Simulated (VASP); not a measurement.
ZnN2O6, 36 atoms in the cell. The structure is cubic, space group Pa-3 (No. 205). Conventional cell: a = 7.484 Å, b = 7.484 Å, c = 7.484 Å, α = 90.00°, β = 90.00°, γ = 90.00°. Within 2.8 Å of Zn (site symmetry -3) lie 6 O at 2.11 Å. Within 1.7 Å of N (site symmetry 3) lie 3 O at 1.26 Å. Within 1.7 Å of O (site symmetry 1) lie 1 N at 1.26 Å. 

```yaml
Program: VASP 6.6.1
Task: single point
Functional: PBE
Potentials_or_basis: VASP PAW PBE potentials, release 64 (Zn, N, O)
Cutoff: 520 eV
k_mesh: 2 × 2 × 2
Occupations: gaussian, width 0.1 eV
Spin: no spin polarisation
Dipole_correction: no
Further_INCAR_settings: LREAL = Auto; ALGO = Fast; EDIFF = 1e-07; NBANDS = 140
```

Potentials or basis: VASP PAW PBE potentials, release 64 (Zn, N, O).

Run with:

```sh
$ cat potpaw_PBE.64/Zn/POTCAR potpaw_PBE.64/N/POTCAR potpaw_PBE.64/O/POTCAR > POTCAR
$ mpirun -np 1 vasp_std > vasp.out
```

Hardware: 1 thread of Intel(R) Xeon(R) Platinum 8175M CPU @ 2.50GHz (Skylake/Cascade Lake) (shared host).

Task: Estimate the wall time of this run.

Result: Wall time 14 min on 1 thread of Intel(R) Xeon(R) Platinum 8175M CPU @ 2.50GHz (Skylake/Cascade Lake) (shared host), peak memory 0.49 GiB. Counts: scf iterations 18, k points 4.
